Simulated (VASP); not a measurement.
In2BiSb:

```
Sb In Bi
1.0
     4.90519    0.00000    0.00000
     0.00000    4.71290    0.00000
     0.00000    0.00000    6.64201
Sb In Bi
1 2 1
Cartesian
  0.0000 0.0000 0.0209
  0.0000 2.3565 5.0037
  2.4526 0.0000 1.5956
  2.4526 2.3565 3.3429
```

This cell differs from its parent crystal: uniaxial x strain +4.1%.

Base run:

```yaml
Program: VASP 6.6.1
Functional: PBE
Potentials_or_basis: VASP PAW PBE potentials, release 64 (Sb, In_d, Bi_d)
Cutoff: 520 eV
k_mesh: 6 × 6 × 4
Occupations: fermi-dirac, width 0.02 eV
Spin: no spin polarisation
```

Its results: band gap on the k mesh zero (bands 23 and 24 overlap by 0.25 eV); pressure -0.1 GPa.

**Question.** The run is repeated on the same cell with these changes: functional from PBE to r2SCAN; further incar settings from ALGO = Normal; EDIFF = 1e-06; NBANDS = 31 to ALGO = Normal; EDIFF = 1e-07; NBANDS = 31. What comes out?

**Answer.** Band gap on the k mesh zero (bands 23 and 24 overlap by 0.04 eV); pressure -1.5 GPa.

Caveats: spin-orbit coupling is left out, which moves the levels of the heavy elements; the PAW data sets were made with another functional, which shifts forces and pressure a little (at least some runs).

Wall times with 4 atoms in the input: PBE single point, 3.2 min; r2SCAN single point, 12 min. They ran on one MPI rank of AMD EPYC 9R14 (Zen 4). Launch command: `mpirun -np 1 vasp_std > vasp.out`. The times give a sense of scale, and aren't a controlled comparison. The hosts were shared, so the times are rough.
